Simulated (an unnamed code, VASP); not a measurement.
**ZrH: VASP beside the unnamed code**

```xyz
4
Lattice="3.4932 0.0000 0.0000 0.0000 3.4932 0.0000 0.0000 0.0000 4.2641" Properties=species:S:1:pos:R:3 pbc="T T T"
Zr    0.0000    1.7466    0.0000
Zr    1.7466    0.0000    2.1320
H     0.0000    0.0000    3.1980
H     0.0000    0.0000    1.0660
```

Alike in both runs: task single point; functional r2SCAN; k mesh 16 × 16 × 12; occupations gaussian, width 0.15 eV; no spin polarisation.

```csv
,VASP,unnamed code
version,VASP 6.6.1,unnamed code
potentials or method,"VASP PAW PBE potentials, release 64 (Zr_sv, H)","scalar-relativistic, plane waves, PAW"
plane-wave cutoff (eV),520,500
valence electrons in the cell,26,26
```

```tsv
	VASP	unnamed code	unnamed code less VASP
gap on the k mesh at the Fermi level (eV)	none	none	-
pressure (GPa)	0.4	0.5	+0.05
traceless stress, the component that is largest in VASP (GPa)	2.12	2.11	-0.018
```

VASP's potentials were made for PBE, not for r2SCAN. A gap of «none» marks a metal or a gap that the smearing closes.

Time and hardware:

- unnamed code: 37 s of wall time on 1 thread of an Arm Neoverse V2, started by `dft run input.yaml --threads 1 --pin off --max-ram 2560MiB --backend cpu --events-out ev --progress --plain --runs-dir out`.

Each time is that of a single run on a host shared with other jobs, which can slow it. A run may also have computed things that aren't shown. The unnamed code was a development build.
